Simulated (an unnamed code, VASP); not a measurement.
## HW16S32: VASP beside the unnamed code

```xyz
49
Lattice="-3.1580 -5.4698 0.0000 9.4740 -5.4698 0.0000 0.0000 1.8233 12.3267" Properties=species:S:1:pos:R:3 pbc="T T T"
W    -0.0002   -0.0302    0.0066
W    -1.5789   -2.7590    0.0097
W     1.5913   -2.7486    0.0188
W    -0.0008   -1.8339    6.2008
W     0.0086   -5.4955    0.0077
W    -1.5767   -4.5715    6.1984
W     3.1515   -5.4993   -0.0151
W     1.5802   -4.5727    6.2063
W     4.7276   -2.7704    0.0098
W     3.1586   -1.8336    6.2058
W     4.7315   -8.2366    0.0047
W     3.1597   -7.3045    6.2005
W     6.3056   -5.4980    0.0052
W     4.7396   -4.5677    6.2039
W     7.8938   -4.5685    6.1957
W     6.3164   -7.3046    6.1953
S     0.0014   -0.0103    4.6224
S    -1.5763   -2.7466    4.6228
S     1.5783   -2.7480    4.6337
S     0.0050   -1.8442   10.7657
S     0.0053   -5.4842    4.6258
S    -1.5744   -4.5826   10.7588
S     3.1620   -5.4776    4.6261
S     1.5840   -4.5983   10.7551
S     4.7405   -2.7440    4.6315
S     3.1536   -1.8497   10.7548
S     4.7383   -8.2145    4.6204
S     3.1604   -7.3244   10.7545
S     6.3152   -5.4789    4.6219
S     4.7278   -4.5887   10.7518
S     7.8931   -4.5838   10.7604
S     6.3167   -7.3211   10.7641
S    -0.0004   -0.0111    7.7733
S    -1.5795   -2.7485    7.7729
S     1.5785   -2.7472    7.7809
S    -0.0024   -3.6705    1.5859
S    -0.0008   -5.4838    7.7792
S     1.5861   -0.9263    1.5904
S     3.1632   -5.4851    7.7777
S     1.5766   -6.4120    1.5841
S     4.7390   -2.7462    7.7816
S     3.1713   -3.5568    1.6435
S     4.7393   -8.2188    7.7725
S     6.3207   -3.6804    1.5845
S     6.3202   -5.4842    7.7733
S     4.7255   -6.4107    1.5739
S     7.8881   -6.4060    1.5858
S     6.3116   -9.1472    1.5803
H     3.1777   -2.5839    2.7133
```

Alike in both runs: task single point; functional PBE; k mesh 2 × 1 × 1; occupations gaussian, width 0.05 eV; collinear spin.

|  | VASP | unnamed code |
| --- | --- | --- |
| version | VASP 6.6.1 | unnamed code |
| potentials or method | VASP PAW PBE potentials, release 64 (W_sv, S, H) | scalar-relativistic, plane waves, PAW |
| plane-wave cutoff (eV) | 520 | 420 |
| valence electrons in the cell | 417 | 417 |

|  | VASP | unnamed code | unnamed code less VASP |
| --- | --- | --- | --- |
| gap on the k mesh at the Fermi level (eV) | none | none | - |
| rms of the force components (eV/Å) | 0.008 | 0.006 | -0.0023 |

Atom by atom the forces differ by 0.006 eV/Å (rms over components). A gap of «none» marks a metal or a gap that the smearing closes.

The k mesh is coarse, so the values compare programs but aren't converged. Spin-orbit coupling is off throughout.

Time and hardware:

- unnamed code: 6.1 min of wall time on 4 threads of an Arm Neoverse N1, started by `dft run input.yaml --threads 4 --pin off --max-ram 10240MiB --backend cpu --events-out ev --progress --plain --runs-dir out`.

Each run was timed once on a shared host, so it is rough. A time includes anything else that the run computed. The unnamed code was a development build. These times show the scale of the cost.
